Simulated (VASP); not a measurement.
# In (I4/mmm) in VASP: electric field gradients with LDA

Aim: the electric field gradients of In with LDA.

Everything below comes from runs of VASP 6.6.1. Logs are shortened: lines on timing, memory, paths and dates and some standing lists are left out, and cuts for length are marked.

## 1. The cell of the first run

The structure is tetragonal, space group I4/mmm (No. 139). The conventional cell has a = 3.252 Å, b = 3.252 Å, c = 4.948 Å, α = 90.00°, β = 90.00°, γ = 90.00°. In (site symmetry 4/mmm) has 12 In at 3.25 to 3.38 Å within 4.3 Å.

## 2. Electric field gradients, LDA

Input file INCAR:

```
SYSTEM = In
ALGO = Normal ; EDIFF = 1E-8
ENCUT = 520 ; GGA = CA
ISIF = 2 ; ISMEAR = -1
ISYM = 0 ; LASPH = .TRUE.
LCHARG = .FALSE. ; LEFG = .TRUE.
LREAL = .FALSE. ; LWAVE = .FALSE.
NBANDS = 12 ; NELM = 100
PREC = Accurate ; SIGMA = 0.05
```

Input file KPOINTS:

```
k-points
0
G
  12 12 14
  0 0 0
```

Input file POSCAR:

```
In
1.0
   -1.6261500000      1.6261500000      2.4739500000
    1.6261500000     -1.6261500000      2.4739500000
    1.6261500000      1.6261500000     -2.4739500000
In
1
Direct
    0.0000000000      0.0000000000      0.0000000000
```

Potentials or basis: VASP PAW LDA potentials, release 64 (In_d).

Run with:

```bash
$ cat potpaw_LDA.64/In_d/POTCAR > POTCAR
$ mpirun -np 1 vasp_std > vasp.out
```

OUTCAR:

```text
SYSTEM = In
   EDIFF = 1E-8
   ENCUT = 520
   GGA = CA
   ISIF = 2
   ISMEAR = -1
   ISYM = 0
   LASPH = .TRUE.
   LREAL = .FALSE.
   NELM = 100
   PREC = Accurate

 ion  position               nearest neighbor table
   1  0.000  0.000  0.000-

IMPORTANT INFORMATION: All symmetrisations will be switched off!
NOSYMM: (Re-)initialisation of all symmetry stuff for point group C_1.

----------------------------------------------------------------------------------------

                                     Primitive cell

  volume of cell :      26.1681

  direct lattice vectors                    reciprocal lattice vectors
    -1.626150000  1.626150000  2.473950000     0.000000000  0.307474710  0.202105944
     1.626150000 -1.626150000  2.473950000     0.307474710  0.000000000  0.202105944
     1.626150000  1.626150000 -2.473950000     0.307474710  0.307474710  0.000000000

  length of vectors
     3.377744254  3.377744254  3.377744254     0.367950418  0.367950418  0.434834905

  position of ions in fractional coordinates (direct lattice)
     0.000000000  0.000000000  0.000000000

  ion indices of the primitive-cell ions
   primitive index   ion index
                 1           1

----------------------------------------------------------------------------------------

 KPOINTS: k-points

Automatic generation of k-mesh.
 Grid dimensions read from file:
 generate k-points for:   12   12   14

 Generating k-lattice:

  Cartesian coordinates                     Fractional coordinates (reciprocal lattice)
     0.000000000  0.025622893  0.016842162     0.083333333  0.000000000 -0.000000000
     0.025622893  0.000000000  0.016842162     0.000000000  0.083333333 -0.000000000
     0.021962479  0.021962479  0.000000000     0.000000000  0.000000000  0.071428571

  Length of vectors
     0.030662535  0.030662535  0.031059636

  Shift w.r.t. Gamma in fractional coordinates (k-lattice)
     0.000000000  0.000000000  0.000000000

 -----------------------------------------------------------------------------
|                                                                             |
|           W    W    AA    RRRRR   N    N  II  N    N   GGGG   !!!           |
|           W    W   A  A   R    R  NN   N  II  NN   N  G    G  !!!           |
|           W    W  A    A  R    R  N N  N  II  N N  N  G       !!!           |
|           W WW W  AAAAAA  RRRRR   N  N N  II  N  N N  G  GGG   !            |
|           WW  WW  A    A  R   R   N   NN  II  N   NN  G    G                |
|           W    W  A    A  R    R  N    N  II  N    N   GGGG   !!!           |
|                                                                             |
|     Your reciprocal lattice and k-lattice belong to different lattice       |
|     classes:                                                                |
|                                                                             |
|        The reciprocal lattice is body-centered tetragonal,                  |
|        whereas your k-lattice is base-centered monoclinic.                  |
|                                                                             |
|     Results are often still useful ...                                      |
|                                                                             |
 -----------------------------------------------------------------------------

 WARNING: IBZKPT: internal override: KBLOWUP is changed to .FALSE.
      ... skipping the blow-up phase ...

 Subroutine IBZKPT returns following result:
 ===========================================

 Found   1012 irreducible k-points:

 Following reciprocal coordinates:
            Coordinates               Weight
  0.000000  0.000000  0.000000      1.000000
  0.083333 -0.000000 -0.000000      2.000000
  0.166667  0.000000  0.000000      2.000000
  0.250000  0.000000 -0.000000      2.000000
  0.333333  0.000000 -0.000000      2.000000
  0.416667 -0.000000 -0.000000      2.000000
[... 16 lines left out ...]
  0.250000  0.166667 -0.000000      2.000000
  0.333333  0.166667  0.000000      2.000000
 [... further k-points ...]
   k-points           NKPTS =   1012   k-points in BZ     NKDIM =   1012   number of bands    NBANDS=     12
   number of dos      NEDOS =    301   number of ions     NIONS =      1
   total plane-waves  NPLWV =  21952
   dimension x,y,z NGX =    28 NGY =   28 NGZ =   28
   dimension x,y,z NGXF=    56 NGYF=   56 NGZF=   56
   ions per type =               1
   NGX,Y,Z   is equivalent  to a cutoff of  13.78, 13.78, 13.78 a.u.
   NGXF,Y,Z  is equivalent  to a cutoff of  27.56, 27.56, 27.56 a.u.
 SYSTEM =  In
   PREC   = accura    normal or accurate (medium, high low for compatibility)
   ISTART =      0    job   : 0-new  1-cont  2-samecut
   ICHARG =      2    charge: 1-file 2-atom 10-const
   ISPIN  =      1    spin polarized calculation?
   LNONCOLLINEAR =      F non collinear calculations
   LSORBIT =      F    spin-orbit coupling
   LASPH  =      T    aspherical Exc in radial PAW
   ENCUT  =  520.0 eV  38.22 Ry    6.18 a.u.   6.28  6.28  6.28*2*pi/ulx,y,z
   NELM   =    100;   NELMIN=  2; NELMDL= -5     # of ELM steps
   EDIFF  = 0.1E-07   stopping-criterion for ELM
   LREAL  =      F    real-space projection
   EDIFFG = 0.1E-06   stopping-criterion for IOM
   NSW    =      0    number of steps for IOM
   IBRION =     -1    ionic relax: 0-MD 1-quasi-New 2-CG
   NFREE  =      0    steps in history (QN), initial steepest desc. (CG)
   ISIF   =      2    stress and relaxation
   ISYM   =      0    0-nonsym 1-usesym 2-fastsym
   POTIM  = 0.5000    time-step for ionic-motion
   TEBEG  =    0.0;   TEEND  =   0.0 temperature during run
   PSTRESS=    0.0 pullay stress
   NELECT =      13.0000    total number of electrons
   NUPDOWN=      -1.0000    fix difference up-down
   EMIN   =  10.00;   EMAX   =-10.00  energy-range for DOS
   EFERMI =   0.00;   METHOD = LEGACY
   ISMEAR =    -1;   SIGMA  =   0.05  broadening in eV -4-tet -1-fermi 0-gaus
   EFERMI_NEDOS =   21; number of points for ismear=-14 and -15
   IALGO  =     38    algorithm
   IMIX   =      4    mixing-type and parameters
     AMIX     =   0.40;   BMIX     =  1.00
     AMIX_MAG =   1.60;   BMIX_MAG =  1.00
  volume/ion in A,a.u.               =      26.17       176.59
  Fermi-wavevector in a.u.,A,eV,Ry     =   1.296578  2.450177 22.872944  1.681114
  Thomas-Fermi vector in A             =   2.428025
   LORBIT       =      0    0 simple, 1 ext, 2 COOP (PROOUT), +10 PAW based schemes
   GGA     = CA    functional components
   LHFCALC =     F    Hartree Fock is set to
   AEXX    =    0.0000 exact exchange contribution
   IVDW    =     0    specifies the selected vdW correction
   LEPSILON=     F    determine dielectric tensor
   LRPA    =     F    only Hartree local field effects (RPA)
 non-spin polarized calculation
  energy-cutoff  :      520.00
  volume of cell :       26.17
 maximum number of plane-waves:       721
 NGX is ok and might be reduce to    28

 number of electron      13.0000006 magnetization

 Free energy of the ion-electron system (eV)
  ---------------------------------------------------
  ext. energy  EPLUGINS =         0.00000000
  ---------------------------------------------------
  free energy    TOTEN  =        -3.20529388 eV

  energy without entropy =       -3.20119257  energy(sigma->0) =       -3.20324322

 E-fermi :   7.1822     XC(G=0): -10.5253

 val. band max:        7.1628182877   @ k =   0.3333   0.2500   0.2143
 cond. band min:       7.1822714286   @ k =  -0.0000  -0.2500   0.4286
 fundamental gap:      0.0194531409
 Fermi energy:         7.1821897938

 k-point     1 :       0.0000    0.0000    0.0000
  band No.  band energies     occupation
      1      -7.4061      2.00000
      2      -7.2991      2.00000
      3      -7.2984      2.00000
      4      -7.2153      2.00000
      5      -7.1106      2.00000
      6      -2.3480      2.00000
      7      17.6321      0.00000
      8      17.6330      0.00000
      9      17.7924      0.00000
     10      18.9007      0.00000
     11      21.2222      0.00000
     12      21.3535      0.00000

 k-point     2 :       0.0833   -0.0000   -0.0000
  band No.  band energies     occupation
      1      -7.3951      2.00000
      2      -7.2995      2.00000
      3      -7.2877      2.00000
      4      -7.2128      2.00000
      5      -7.1148      2.00000
      6      -2.1958      2.00000
      7      15.9545      0.00000
      8      17.3808      0.00000
      9      17.4559      0.00000
     10      18.6877      0.00000
     11      21.6196      0.00000
     12      21.7439      0.00000

 k-point     3 :       0.1667    0.0000    0.0000
  band No.  band energies     occupation
      1      -7.3756      2.00000
      2      -7.3070      2.00000
      3      -7.2635      2.00000
      4      -7.1919      2.00000
      5      -7.1206      2.00000
      6      -1.7347      2.00000
      7      13.1255      0.00000
      8      16.6288      0.00000
      9      17.0859      0.00000
     10      18.6246      0.00000
     11      20.6769      0.00000
     12      22.7288      0.00000
[... 286 lines left out ...]
 k-point    23 :       0.2500    0.1667   -0.0000
  band No.  band energies     occupation
      1      -7.3354      2.00000
      2      -7.3083      2.00000
      3      -7.2350      2.00000
      4      -7.1586      2.00000
      5      -7.0788      2.00000
      6       0.2315      2.00000
      7       9.2781      0.00000
      8      11.7247      0.00000
      9      15.4429      0.00000
     10      18.3292      0.00000
     11      20.4630      0.00000
     12      21.6951      0.00000

 k-point    24 :       0.3333    0.1667    0.0000
  band No.  band energies     occupation
      1      -7.3481      2.00000
      2      -7.3115      2.00000
      3      -7.2513      2.00000
      4      -7.0897      2.00000
      5      -7.0673      2.00000
      6       1.5037      2.00000
      7       6.9015      1.99274
      8      11.7938      0.00000
      9      14.5092      0.00000
     10      17.3757      0.00000
     11      20.4949      0.00000
     12      22.2941      0.00000

 [... further k-points ...]

------------------------ aborting loop because EDIFF is reached ----------------------------------------

  FORCE on cell =-STRESS in cart. coord.  units (eV):
  Direction    XX          YY          ZZ          XY          YZ          ZX
  --------------------------------------------------------------------------------------
  -------------------------------------------------------------------------------------
  Total       -0.4425563     -0.4425583     -0.3662748     -0.0273361      0.0258099      0.0258094
  in kB      -27.0961150    -27.0962341    -22.4256767     -1.6736927      1.5802489      1.5802137
  external PRESSURE =     -25.5393419 kB  Pullay stress =       0.0000000 kB

 VOLUME and BASIS-vectors are now :
 -----------------------------------------------------------------------------
  energy-cutoff  :      520.00
  volume of cell :       26.17
      direct lattice vectors                 reciprocal lattice vectors
    -1.626150000  1.626150000  2.473950000     0.000000000  0.307474710  0.202105944
     1.626150000 -1.626150000  2.473950000     0.307474710  0.000000000  0.202105944
     1.626150000  1.626150000 -2.473950000     0.307474710  0.307474710  0.000000000

 POSITION                                       TOTAL-FORCE (eV/Angst)
 -----------------------------------------------------------------------------------
      0.00000      0.00000      0.00000         0.000000     -0.000000      0.000000
 -----------------------------------------------------------------------------------
    total drift:                                0.000000     -0.000000      0.000000

  FREE ENERGIE OF THE ION-ELECTRON SYSTEM (eV)
  ---------------------------------------------------
  free  energy   TOTEN  =        -3.2052938771 eV

  energy  without entropy=       -3.2011925668  energy(sigma->0) =       -3.20324322

 Electric field gradients (V/A^2)
---------------------------------------------------------------------
 ion       V_xx      V_yy      V_zz      V_xy      V_xz      V_yz
---------------------------------------------------------------------
   1      -9.265    -9.265    18.531     1.770    -1.808    -1.808
---------------------------------------------------------------------

 Electric field gradients after diagonalization (V/A^2)
 (convention: |V_zz| > |V_xx| > |V_yy|)
----------------------------------------------------------------------
 ion       V_xx      V_yy      V_zz     asymmetry (V_yy - V_xx)/ V_zz
----------------------------------------------------------------------
   1     -11.035    -7.744    18.780       0.175
----------------------------------------------------------------------

           NMR quadrupolar parameters

 Cq : quadrupolar parameter    Cq=e*Q*V_zz/h
 eta: asymmetry parameters     (V_yy - V_xx)/ V_zz
 Q  : nuclear electric quadrupole moment in mb (millibarn)
----------------------------------------------------------------------
 ion       Cq(MHz)       eta       Q (mb)
----------------------------------------------------------------------
   1       0.045       0.175       1.000
----------------------------------------------------------------------
```

Run time: 5 min. Hardware: 1 thread of Intel Xeon Platinum 8488C (Sapphire Rapids), shared host; peak memory 0.4 GiB.

Results:

```
Free energy                             : -3.2053 eV
Pressure                                : -2.6 GPa
Band gap on the k mesh                  : zero (an odd number of electrons rules out a gap without spin polarisation)
Largest electric field gradient by atom : In +18.8 V/Å²
```

Levels at points of the mesh, in eV from the Fermi level:
```csv
k point,band 3,band 4,band 5,band 6,band 7,band 8,band 9,band 10
"(0.00, 0.00, 0.00)",-14.48,-14.40,-14.29,-9.53,10.45,10.45,10.61,11.72
"(0.50, 0.00, 0.00)",-14.46,-14.20,-14.17,-4.33,-3.32,7.47,9.07,11.23
"(0.00, 0.50, 0.00)",-14.46,-14.20,-14.17,-4.33,-3.32,7.47,9.07,11.23
"(0.50, 0.50, 0.00)",-14.20,-14.18,-14.10,-1.92,-1.70,3.50,3.94,7.12
"(0.00, 0.00, 0.50)",-14.20,-14.18,-14.10,-1.92,-1.70,3.51,3.94,7.12
"(0.50, 0.00, 0.50)",-14.46,-14.20,-14.17,-4.33,-3.32,7.47,9.07,11.23
"(0.00, 0.50, 0.50)",-14.46,-14.20,-14.17,-4.33,-3.32,7.47,9.07,11.23
"(0.50, 0.50, 0.50)",-14.19,-14.16,-14.16,-2.96,-2.62,4.71,4.71,8.29
```

Electric field gradients, principal values (V/Å²):
```
atom   least   middle  greatest (by size)
1 In  -7.744  -11.035              18.780
```

Caveat: without QUAD_EFG the Cq values of the log hold for a quadrupole moment of 1 mb, not for the nuclei; spin-orbit coupling is left out, which moves the levels of the heavy elements.
